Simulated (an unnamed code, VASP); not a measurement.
# One calculation of BP, two programs

```xyz
6
Lattice="3.2161 0.0000 0.0000 -1.6081 2.7853 0.0000 0.0000 0.0000 7.8779" Properties=species:S:1:pos:R:3 pbc="T T T"
B     0.0000    0.0000    0.0000
B     0.0000    1.8568    2.6260
B     1.6081    0.9284    5.2519
P     1.6081    0.9284    3.2825
P     0.0000    1.8568    0.6565
P    -1.6081    2.7853    5.9084
```

Alike in both runs: task single point; functional PBE; k mesh 12 × 12 × 4; occupations gaussian, width 0.05 eV; no spin polarisation.

|  | VASP | unnamed code |
| --- | --- | --- |
| version | VASP 6.6.1 | unnamed code |
| potentials or method | VASP PAW PBE potentials, release 64 (B, P), cutoff 520 eV | scalar-relativistic, plane waves, PAW |
| valence electrons in the cell | 24 | 24 |

VASP gave:

| Property | Result |
| --- | --- |
| gap on the k mesh at the Fermi level (eV) | 1.30 |
| least direct gap on the mesh (eV) | 2.78 |
| pressure (GPa) | -0.2 |

**Question.** Which values does the unnamed code return?

**Answer.** gap on the k mesh at the Fermi level (eV): 1.30; least direct gap on the mesh (eV): 2.78; pressure (GPa): 0.0.

Cost of the runs:

|  | VASP | unnamed code |
| --- | --- | --- |
| wall time | not given | 2.5 s |
| run on | 1 core | 2 threads |
| processor | AMD EPYC 7R13 | Intel Xeon 6975P-C (Granite Rapids) |
| launch command | `mpirun -np 1 vasp_std > vasp.out` | `dft run input.yaml --threads 2 --pin off --max-ram 5120MiB --backend cpu --events-out ev --progress --plain --runs-dir out` |

Each run was timed once on a host shared with other jobs, which can slow it. A run may also have computed things that aren't shown. The unnamed code was a development build. These times show the scale of the cost.
